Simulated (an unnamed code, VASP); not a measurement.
Two plane-wave programs on Ge

```xyz
2
Lattice="4.2158 0.0000 0.0000 -2.1079 3.6509 0.0000 0.0000 0.0000 3.2336" Properties=species:S:1:pos:R:3 pbc="T T T"
Ge    0.0000    2.4340    0.0000
Ge    2.1079    1.2170    0.0000
```

Alike in both runs: task relaxation of cell and atoms; functional PBE; dispersion D3(BJ); k mesh 12 × 12 × 14; occupations gaussian, width 0.1 eV; no spin polarisation.

|  | VASP | unnamed code |
| --- | --- | --- |
| version | VASP 6.6.1 | unnamed code |
| potentials or method | VASP PAW PBE potentials, release 64 (Ge_d) | scalar-relativistic, plane waves, PAW |
| plane-wave cutoff (eV) | 600 | 420 |
| valence electrons in the cell | 28 | 28 |

VASP gave:

```
gap on the k mesh at the Fermi level, each at its own relaxed structure (eV)  : none
relaxed volume (Å³/atom)                                                      : 22.83
relaxed length of the cell vector where the two differ most in proportion (Å) : 2.764
```

Task: What did the unnamed code give for the same quantities?

Result: gap on the k mesh at the Fermi level, each at its own relaxed structure (eV): none; relaxed volume (Å³/atom): 22.81; relaxed length of the cell vector where the two differ most in proportion (Å): 2.763.

A gap of «none» marks a metal or a gap that the smearing closes.

Run times:

|  | VASP | unnamed code |
| --- | --- | --- |
| wall time | not given | 58 s |
| run on | 1 core | 1 thread |
| processor | Intel Xeon 8259CL | Arm Neoverse V2 |
| launch command | `mpirun -np 1 vasp_std > vasp.out` | `dft run input.yaml --threads 1 --pin off --max-ram 2560MiB --backend cpu --events-out ev --progress --plain --runs-dir out` |

Each time is that of a single run on a shared host, so it is rough. The unnamed code's time covers its whole relaxation, of 8 steps. The unnamed code was a development build. These times show the scale of the cost.
